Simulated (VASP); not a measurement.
Here is a VASP 6.6.1 calculation.

The input INCAR:

```
PREC = Accurate ; ENCUT = 500
EDIFF = 1E-6 ; ISMEAR = 0
SIGMA = 0.1 ; LREAL = F
LASPH = T ; NELM = 120
ALGO = Normal ; ISIF = 2
LWAVE = F ; LCHARG = T
GGA = CA ; LELF = T
LVHAR = T ; NBANDS = 21
GGA_COMPAT = F
```

File KPOINTS:

```
regular mesh
0
Gamma
  12 12 12
```

The input POSCAR:

```
Ge
1.0
    0.0000000000      2.8107241901      2.8107241901
    2.8107241901      0.0000000000      2.8107241901
    2.8107241901      2.8107241901      0.0000000000
Ge
2
Direct
    0.0000000000      0.0000000000      0.0000000000
    0.2500000000      0.2500000000      0.2500000000
```

Potentials or basis: VASP PAW LDA potentials, release 64 (Ge_d).

Launch:

```sh
$ cat potpaw_LDA.64/Ge_d/POTCAR > POTCAR
$ mpirun -np 1 vasp_std > vasp.out
```

**Question.** Estimate the band gap on the k mesh.

**Answer.** 0.03 eV.

**Question.** Estimate the pressure.

**Answer.** 0.2 GPa.

Caveat: the smearing spreads over this small gap. A k mesh can miss the band edges.

Cost: the LDA single point behind this (2 atoms in its input) took 87 s of wall time on one MPI rank of Intel Xeon (Emerald Rapids). The host was shared with other jobs.
